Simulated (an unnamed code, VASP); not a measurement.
## Two plane-wave programs on EuSb

```
CELL_PARAMETERS angstrom
0.00000 3.58198 3.58198
3.58198 0.00000 3.58198
3.58198 3.58198 0.00000
ATOMIC_POSITIONS crystal
Eu 0.00000 0.00000 0.00000
Sb 0.25000 0.25000 0.25000
```

Change from the starting cell: volume scaled by 0.96, PAW files.

Alike in both runs: task electric field gradients; functional PBE; k mesh 9 × 9 × 9; occupations fermi-dirac, width 0.03 eV; collinear spin.

|  | VASP | unnamed code |
| --- | --- | --- |
| version | VASP 6.6.1 | unnamed code |
| potentials or method | VASP PAW PBE potentials, release 64 (Eu, Sb) | PAW with the unnamed code's default frozen-core files, scalar-relativistic |
| plane-wave cutoff (eV) | 520 | 420 |
| valence electrons in the cell | 22 | 32 |

The unnamed code gave:

```
pressure (GPa)                                                : 1.0
net moment per atom (μB)                                      : 3.00
size of the moment on the site where the two differ most (μB) : 6.55
```

Problem. What did VASP give for the same quantities?

Solution. Pressure (GPa): 0.9; net moment per atom (μB): 3.00; size of the moment on the site where the two differ most (μB): 6.38.

Site moments also hang on the region over which each program counts them. VASP's potentials hold 22 valence electrons a cell and the unnamed code's 32, so a difference there can come from the potentials and not from the codes.

Spin-orbit coupling is off throughout.
